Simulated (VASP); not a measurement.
Input of a VASP 6.6.1 run:

INCAR

```
SYSTEM = Si2Ni
ALGO = Normal
DIPOL = 0.5 0.5 0.602
EDIFF = 1E-6
ENCUT = 520
GGA = PE
GGA_COMPAT = .False.
IDIPOL = 3
ISIF = 2
ISMEAR = 1
LASPH = .True.
LCHARG = .True.
LDIPOL = .True.
LELF = .True.
LREAL = .False.
LVACPOTAV = .True.
LVHAR = .True.
LWAVE = .False.
NBANDS = 16
NELM = 120
NELMDL = -8
PREC = Accurate
SIGMA = 0.1
```

Contents of KPOINTS:

```
k-points
0
Gamma
  12 12 1
  0 0 0
```

File POSCAR:

```
Si2Ni
1.0
    3.9524619559      0.0000000000      0.0000000000
   -1.9762309780      3.4229324613      0.0000000000
    0.0000000000      0.0000000000     27.3104678586
Si Ni
2 1
Direct
    1.0000000000      0.0000000000      0.5794885995
    0.3333333333      0.6666666667      0.6250972062
    0.6666666667      0.3333333333      0.6006794061
```

Potentials or basis: VASP PAW PBE potentials, release 64 (Si, Ni).

The run is started by

```bash
$ cat potpaw_PBE.64/Si/POTCAR potpaw_PBE.64/Ni/POTCAR > POTCAR
$ mpirun -np 1 vasp_std > vasp.out
```

(1) What does it give for the band gap on the k mesh?

(2) Predict the largest force.

## Answers

(1) zero (bands 9 and 10 overlap by 1.68 eV).

(2) 0.785 eV/Å.

Run time: the PBE single point behind this (3 atoms in its input) took 3.1 min (wall time) on one MPI rank of AMD EPYC 7R13 (Zen 3). The host was shared with other jobs, which can slow a run.
